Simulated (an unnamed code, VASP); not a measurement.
## ZnCu: VASP beside the unnamed code

The input INCAR:

```
PREC = Accurate
ENCUT = 520
EDIFF = 1E-8
ISMEAR = -1
SIGMA = 0.08
LREAL = False
LASPH = True
NELM = 100
ALGO = Normal
ISIF = 2
LWAVE = False
LCHARG = False
GGA = PE
LEFG = True
NBANDS = 18
```

Contents of KPOINTS:

```
regular mesh
0
Gamma
  14 14 14
```

Contents of POSCAR:

```
ZnCu
1.0
    3.0027597620      0.0000000000      0.0000000000
    0.0000000000      3.0027597620      0.0000000000
    0.0000000000      0.0000000000      3.0027597620
Zn Cu
1 1
Direct
    0.5000000000      0.5000000000      0.5000000000
    0.0000000000      0.0000000000      0.0000000000
```

Input for the unnamed code:

```yaml
crystal:
  lattice:
    - [3.002759762, 0.0, 0.0]
    - [0.0, 3.002759762, 0.0]
    - [0.0, 0.0, 3.002759762]
  atoms:
    - { symbol: Zn, position: [0.5, 0.5, 0.5] }
    - { symbol: Cu, position: [0.0, 0.0, 0.0] }
kpoints:
  mp_grid: { grid: [14, 14, 14] }
scf:
  occupations: { method: fermi_dirac, width: 0.08 }
hamiltonian:
  xc: pbe
  pseudopotentials: { kind: paw }
output:
  forces: true
  stress: true
  eigenvalues: true
  efg: { contact_densities: true }
```

Change from the starting cell: volume scaled by 1.06, PAW files.

Alike in both runs: task electric field gradients; functional PBE; k mesh 14 × 14 × 14; occupations fermi-dirac, width 0.08 eV; no spin polarisation.

```csv
,VASP,unnamed code
version,VASP 6.6.1,unnamed code
potentials or method,"VASP PAW PBE potentials, release 64 (Zn, Cu)","PAW with the unnamed code's default frozen-core files, scalar-relativistic"
plane-wave cutoff (eV),520,420
valence electrons in the cell,23,31
```

```tsv
	VASP	unnamed code	unnamed code less VASP
pressure (GPa)	-3.6	-4.1	-0.48
```

The functional is the same, so the differences come from potentials, cutoffs and numerics. VASP's potentials hold 23 valence electrons a cell and the unnamed code's 31, so a difference there can come from the potentials and not from the codes.
